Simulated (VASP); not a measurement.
# Ti (Im-3m) in VASP: single point with PBE

Aim: the single point of Ti with PBE.

Program: VASP 6.6.1. These are calculated values, not measurements. Logs are shortened: lines on timing, memory, paths and dates and some standing lists are left out, and cuts for length are marked.

## (1) The cell of the first run

The structure is cubic, space group Im-3m (No. 229). Conventional cell: a = 3.255 Å, b = 3.255 Å, c = 3.255 Å, α = 90.00°, β = 90.00°, γ = 90.00°. Ti (site symmetry m-3m) has 14 Ti at 2.82 to 3.26 Å within 3.7 Å.

This isn't the form of Ti at room conditions, which is hcp.

## (2) Single point, PBE

INCAR

```
SYSTEM = Ti
ALGO = Fast ; EDIFF = 1E-6
ENCUT = 520 ; GGA = PE
ISIF = 2 ; ISMEAR = 0
LASPH = .TRUE. ; LCHARG = .FALSE.
LREAL = .FALSE. ; LWAVE = .FALSE.
NBANDS = 32 ; NELM = 60
PREC = Accurate ; SIGMA = 0.15
```

KPOINTS

```
k-points
0
G
  16 16 5
  0 0 0
```

POSCAR

```
Ti
1.0
   -1.6276186077      1.6276186077     -1.6276186077
   -1.6276186077     -1.6276186077      1.6276186077
    0.0000000000      6.5104744307      6.5104744307
Ti
4
Direct
    0.0000000000      0.0000000000      0.0000000000
    0.5000000000      0.5000000000      0.2500000000
    0.0000000000      0.0000000000      0.5000000000
    0.5000000000      0.5000000000      0.7500000000
```

Potentials or basis: VASP PAW PBE potentials, release 64 (Ti_sv).

The run is started by

```sh
$ cat potpaw_PBE.64/Ti_sv/POTCAR > POTCAR
$ mpirun -np 1 vasp_std > vasp.out
```

OUTCAR:

```text
SYSTEM = Ti
   EDIFF = 1E-6
   ENCUT = 520
   GGA = PE
   ISIF = 2
   ISMEAR = 0
   LASPH = .TRUE.
   LREAL = .FALSE.
   NELM = 60
   PREC = Accurate

 ion  position               nearest neighbor table
   1  0.000  0.000  0.000-   2 2.82   4 2.82   2 2.82   4 2.82
   2  0.500  0.500  0.250-   1 2.82   3 2.82   1 2.82   3 2.82
   3  0.000  0.000  0.500-   2 2.82   4 2.82   2 2.82   4 2.82
   4  0.500  0.500  0.750-   1 2.82   3 2.82   1 2.82   3 2.82

  LATTYP: Found a base centered orthorhombic cell.
 ALAT       =     3.2552372154
 B/A-ratio  =     1.4142135624
 C/A-ratio  =     2.8284271247

  Lattice vectors:

 A1 = (  -1.6276186077,   1.6276186077,  -1.6276186077)
 A2 = (  -1.6276186077,  -1.6276186077,   1.6276186077)
 A3 = (   0.0000000000,   6.5104744307,   6.5104744307)

Analysis of symmetry for initial positions (statically):
=====================================================================
 Subroutine PRICEL returns following result:

  LATTYP: Found a body centered cubic cell.
 ALAT       =     3.2552372154

  Lattice vectors:

 A1 = (   1.6276186077,   1.6276186077,  -1.6276186077)
 A2 = (  -1.6276186077,  -1.6276186077,  -1.6276186077)
 A3 = (  -1.6276186077,   1.6276186077,   1.6276186077)

   4 primitive cells build up your supercell.

 Routine SETGRP: Setting up the symmetry group for a
 base centered orthorhombic supercell.

 Subroutine GETGRP returns: Found  8 space group operations
 (whereof  8 operations were pure point group operations)
 out of a pool of  8 trial point group operations.

The static configuration has the point symmetry D_2h.

Analysis of symmetry for dynamics (positions and initial velocities):
=====================================================================
 Subroutine PRICEL returns following result:

  LATTYP: Found a body centered cubic cell.
 ALAT       =     3.2552372154

  Lattice vectors:

 A1 = (   1.6276186077,   1.6276186077,  -1.6276186077)
 A2 = (  -1.6276186077,  -1.6276186077,  -1.6276186077)
 A3 = (  -1.6276186077,   1.6276186077,   1.6276186077)

   4 primitive cells build up your supercell.

 Routine SETGRP: Setting up the symmetry group for a
 base centered orthorhombic supercell.

 Subroutine GETGRP returns: Found  8 space group operations
 (whereof  8 operations were pure point group operations)
 out of a pool of  8 trial point group operations.

The dynamic configuration has the point symmetry D_2h.

 Subroutine INISYM returns: Found  8 space group operations
 (whereof  8 operations are pure point group operations),
 and found     4 'primitive' translations

----------------------------------------------------------------------------------------

                                     Primitive cell

  volume of cell :      17.2472

  direct lattice vectors                    reciprocal lattice vectors
     1.627618608  1.627618608 -1.627618608     0.000000000  0.307197274 -0.307197274
    -1.627618608 -1.627618608 -1.627618608    -0.307197274 -0.000000000 -0.307197274
    -1.627618608  1.627618608  1.627618608    -0.307197274  0.307197274  0.000000000

  length of vectors
     2.819118124  2.819118124  2.819118124     0.434442552  0.434442552  0.434442552

  position of ions in fractional coordinates (direct lattice)
     0.000000000  0.000000000  0.000000000

  ion indices of the primitive-cell ions
   primitive index   ion index
                 1           1

----------------------------------------------------------------------------------------

 KPOINTS: k-points

Automatic generation of k-mesh.
 Grid dimensions read from file:
 generate k-points for:   16   16    5

 Generating k-lattice:

  Cartesian coordinates                     Fractional coordinates (reciprocal lattice)
    -0.019199830  0.009599915 -0.009599915     0.062500000  0.000000000  0.000000000
    -0.019199830 -0.009599915  0.009599915     0.000000000  0.062500000  0.000000000
     0.000000000  0.015359864  0.015359864     0.000000000  0.000000000  0.200000000

  Length of vectors
     0.023514893  0.023514893  0.021722128

  Shift w.r.t. Gamma in fractional coordinates (k-lattice)
     0.000000000  0.000000000  0.000000000

 Subroutine IBZKPT returns following result:
 ===========================================

 Found    219 irreducible k-points:

 Following reciprocal coordinates:
            Coordinates               Weight
  0.000000  0.000000  0.000000      1.000000
  0.062500  0.000000  0.000000      4.000000
  0.125000  0.000000  0.000000      4.000000
  0.187500  0.000000  0.000000      4.000000
  0.250000  0.000000  0.000000      4.000000
  0.312500  0.000000  0.000000      4.000000
[... 16 lines left out ...]
 -0.125000  0.062500  0.000000      4.000000
 -0.062500  0.062500  0.000000      2.000000
 [... further k-points ...]
   k-points           NKPTS =    219   k-points in BZ     NKDIM =    219   number of bands    NBANDS=     32
   number of dos      NEDOS =    301   number of ions     NIONS =      4
   total plane-waves  NPLWV =  40320
   dimension x,y,z NGX =    24 NGY =   24 NGZ =   70
   dimension x,y,z NGXF=    48 NGYF=   48 NGZF=  140
   ions per type =               4
   NGX,Y,Z   is equivalent  to a cutoff of  14.15, 14.15, 12.64 a.u.
   NGXF,Y,Z  is equivalent  to a cutoff of  28.31, 28.31, 25.28 a.u.
 SYSTEM =  Ti
   PREC   = accura    normal or accurate (medium, high low for compatibility)
   ISTART =      0    job   : 0-new  1-cont  2-samecut
   ICHARG =      2    charge: 1-file 2-atom 10-const
   ISPIN  =      1    spin polarized calculation?
   LNONCOLLINEAR =      F non collinear calculations
   LSORBIT =      F    spin-orbit coupling
   LASPH  =      T    aspherical Exc in radial PAW
   ENCUT  =  520.0 eV  38.22 Ry    6.18 a.u.   5.24  5.24 17.12*2*pi/ulx,y,z
   NELM   =     60;   NELMIN=  2; NELMDL= -5     # of ELM steps
   EDIFF  = 0.1E-05   stopping-criterion for ELM
   LREAL  =      F    real-space projection
   EDIFFG = 0.1E-04   stopping-criterion for IOM
   NSW    =      0    number of steps for IOM
   IBRION =     -1    ionic relax: 0-MD 1-quasi-New 2-CG
   NFREE  =      0    steps in history (QN), initial steepest desc. (CG)
   ISIF   =      2    stress and relaxation
   ISYM   =      2    0-nonsym 1-usesym 2-fastsym
   POTIM  = 0.5000    time-step for ionic-motion
   TEBEG  =    0.0;   TEEND  =   0.0 temperature during run
   PSTRESS=    0.0 pullay stress
   NELECT =      48.0000    total number of electrons
   NUPDOWN=      -1.0000    fix difference up-down
   EMIN   =  10.00;   EMAX   =-10.00  energy-range for DOS
   EFERMI =   0.00;   METHOD = LEGACY
   ISMEAR =     0;   SIGMA  =   0.15  broadening in eV -4-tet -1-fermi 0-gaus
   EFERMI_NEDOS =   21; number of points for ismear=-14 and -15
   IALGO  =     68    algorithm
   IMIX   =      4    mixing-type and parameters
     AMIX     =   0.40;   BMIX     =  1.00
     AMIX_MAG =   1.60;   BMIX_MAG =  1.00
  volume/ion in A,a.u.               =      17.25       116.39
  Fermi-wavevector in a.u.,A,eV,Ry     =   1.450650  2.741331 28.631897  2.104385
  Thomas-Fermi vector in A             =   2.568238
   LORBIT       =      0    0 simple, 1 ext, 2 COOP (PROOUT), +10 PAW based schemes
   GGA     = PE    functional components
   LHFCALC =     F    Hartree Fock is set to
   AEXX    =    0.0000 exact exchange contribution
   IVDW    =     0    specifies the selected vdW correction
   LEPSILON=     F    determine dielectric tensor
   LRPA    =     F    only Hartree local field effects (RPA)
 non-spin polarized calculation
 RMM-DIIS sequential band-by-band and
 Gauss-broadening in eV      SIGMA  =   0.15
  energy-cutoff  :      520.00
  volume of cell :       68.99
 maximum number of plane-waves:      1888
 NGX is ok and might be reduce to    24

 number of electron      47.9999974 magnetization

 Free energy of the ion-electron system (eV)
  ---------------------------------------------------
  ext. energy  EPLUGINS =         0.00000000
  ---------------------------------------------------
  free energy    TOTEN  =       -30.95077043 eV

  energy without entropy =      -30.84948479  energy(sigma->0) =      -30.90012761

 E-fermi :   8.1605     XC(G=0): -11.5267

 val. band max:        8.1587048522   @ k =   0.3125   0.0625   0.4000
 cond. band min:       8.1621104642   @ k =  -0.1250   0.1250   0.4000
 fundamental gap:      0.0034056120
 Fermi energy:         8.1605288076

 k-point     1 :       0.0000    0.0000    0.0000
  band No.  band energies     occupation
      1     -48.3576      2.00000
      2     -48.2905      2.00000
      3     -48.2905      2.00000
      4     -48.2225      2.00000
      5     -24.8930      2.00000
      6     -24.5568      2.00000
[... 24 lines left out ...]
     31      10.6052      0.00000
     32      10.6359      0.00000

 k-point     2 :       0.0625    0.0000    0.0000
  band No.  band energies     occupation
      1     -48.3538      2.00000
      2     -48.2879      2.00000
      3     -48.2879      2.00000
      4     -48.2213      2.00000
      5     -24.8842      2.00000
      6     -24.5644      2.00000
[... 24 lines left out ...]
     31      10.5599      0.00000
     32      10.6827      0.00000

 k-point     3 :       0.1250    0.0000    0.0000
  band No.  band energies     occupation
      1     -48.3428      2.00000
      2     -48.2806      2.00000
      3     -48.2806      2.00000
      4     -48.2178      2.00000
      5     -24.8584      2.00000
      6     -24.5885      2.00000
[... 24 lines left out ...]
     31      10.4734      0.00000
     32      10.7393      0.00000

 k-point     4 :       0.1875    0.0000    0.0000
  band No.  band energies     occupation
      1     -48.3257      2.00000
      2     -48.2696      2.00000
      3     -48.2696      2.00000
      4     -48.2131      2.00000
      5     -24.8173      2.00000
      6     -24.6319      2.00000
[... 654 lines left out ...]
     31      10.0925      0.00000
     32      10.5924      0.00000

 k-point    23 :      -0.1250    0.0625    0.0000
  band No.  band energies     occupation
      1     -48.3440      2.00000
      2     -48.2796      2.00000
      3     -48.2796      2.00000
      4     -48.2144      2.00000
      5     -24.8685      2.00000
      6     -24.5630      2.00000
[... 24 lines left out ...]
     31      10.1566      0.00000
     32      10.6302      0.00000

 k-point    24 :      -0.0625    0.0625    0.0000
  band No.  band energies     occupation
      1     -48.3525      2.00000
      2     -48.2862      2.00000
      3     -48.2862      2.00000
      4     -48.2190      2.00000
      5     -24.8849      2.00000
      6     -24.5548      2.00000
[... 24 lines left out ...]
     31      10.3579      0.00000
     32      10.5471      0.00000

 [... further k-points ...]

------------------------ aborting loop because EDIFF is reached ----------------------------------------

  FORCE on cell =-STRESS in cart. coord.  units (eV):
  Direction    XX          YY          ZZ          XY          YZ          ZX
  --------------------------------------------------------------------------------------
  -------------------------------------------------------------------------------------
  Total       -0.1360614     -0.1336920     -0.1336920     -0.0000000     -0.0133854      0.0000000
  in kB       -3.1598584     -3.1048326     -3.1048326     -0.0000000     -0.3108584      0.0000000
  external PRESSURE =      -3.1231745 kB  Pullay stress =       0.0000000 kB

 VOLUME and BASIS-vectors are now :
 -----------------------------------------------------------------------------
  energy-cutoff  :      520.00
  volume of cell :       68.99
      direct lattice vectors                 reciprocal lattice vectors
    -1.627618608  1.627618608 -1.627618608    -0.307197274  0.153598637 -0.153598637
    -1.627618608 -1.627618608  1.627618608    -0.307197274 -0.153598637  0.153598637
     0.000000000  6.510474431  6.510474431     0.000000000  0.076799319  0.076799319

 POSITION                                       TOTAL-FORCE (eV/Angst)
 -----------------------------------------------------------------------------------
      0.00000      0.00000      0.00000        -0.000000     -0.000000     -0.000000
     -1.62762      1.62762      1.62762         0.000000      0.000000     -0.000000
      0.00000      3.25524      3.25524        -0.000000     -0.000000     -0.000000
     -1.62762      4.88286      4.88286         0.000000      0.000000      0.000000
 -----------------------------------------------------------------------------------
    total drift:                               -0.000000      0.000000     -0.000000

  FREE ENERGIE OF THE ION-ELECTRON SYSTEM (eV)
  ---------------------------------------------------
  free  energy   TOTEN  =       -30.9507704287 eV

  energy  without entropy=      -30.8494847928  energy(sigma->0) =      -30.90012761
```

Run time: 25 min. Hardware: 1 thread of Intel Xeon Platinum 8259CL at 2.50GHz (Skylake/Cascade Lake), shared host; peak memory 0.45 GiB.

Results:

```yaml
Free_energy: -30.9508 eV
Pressure: -0.3 GPa
Band_gap_on_the_k_mesh: zero (bands 24 and 25 overlap by 1.21 eV)
```
